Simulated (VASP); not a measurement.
Set up this calculation in VASP 6.6.1, as the native input.

```
Task                   : relaxation of cell and atoms
Functional             : PBE
Dispersion             : D3(BJ)
Potentials or basis    : VASP PAW PBE potentials, release 64 (Pb_d, S)
Cutoff                 : 600 eV
k mesh                 : 8 × 8 × 7
Occupations            : fermi-dirac, width 0.05 eV
Spin                   : no spin polarisation
Dipole correction      : no
Further INCAR settings : ALGO = Normal; EDIFF = 1e-07; IBRION = 2; EDIFFG = -0.01; NSW = 60; ISIF = 3
```

The structure of PbS lies in POSCAR:

```
PbS
1.0
    4.0896976867      0.0000000000      0.0000000000
   -2.0448488433      3.5417820905      0.0000000000
    0.0000000000      0.0000000000      3.7881670000
Pb S
1 1
Direct
    0.0000000000      0.0000000000      0.0000000000
    0.6666666667      0.3333333333      0.5000000000
```

The input as run:

INCAR

```
PREC = Accurate
ENCUT = 600
EDIFF = 1E-7
ISMEAR = -1
SIGMA = 0.05
LREAL = F
LASPH = T
NELM = 100
ALGO = Normal
ISIF = 3
LWAVE = F
LCHARG = F
GGA = PE
IVDW = 12
IBRION = 2
NSW = 60
EDIFFG = -0.01
```

KPOINTS

```
regular mesh
0
Gamma
  8 8 7
```

Potentials or basis: VASP PAW PBE potentials, release 64 (Pb_d, S).

The run is started by

```sh
$ cat potpaw_PBE.64/Pb_d/POTCAR potpaw_PBE.64/S/POTCAR > POTCAR
$ mpirun -np 1 vasp_std > vasp.out
```

It gave:

- Relaxed volume: 26.26 Å³/atom
- Relaxed cell: a = 4.012 Å, b = 4.012 Å, c = 3.768 Å, α = 90.00°, β = 90.00°, γ = 120.00°
- Space group after relaxing (to 0.05 Å): P-6m2 (No. 187)
- Energy gained by relaxing: 7.4 meV/atom
- Ionic steps: 5
- Pressure after relaxing: 0.0 GPa
- Dispersion energy per atom: -0.345 eV

Caveat: pairwise dispersion overbinds metals, which lowers pressure and volume.

Run time: 80 s on 1 thread of Intel(R) Xeon(R) Platinum 8488C (Sapphire Rapids), with other jobs on the host, peak memory 0.23 GiB.
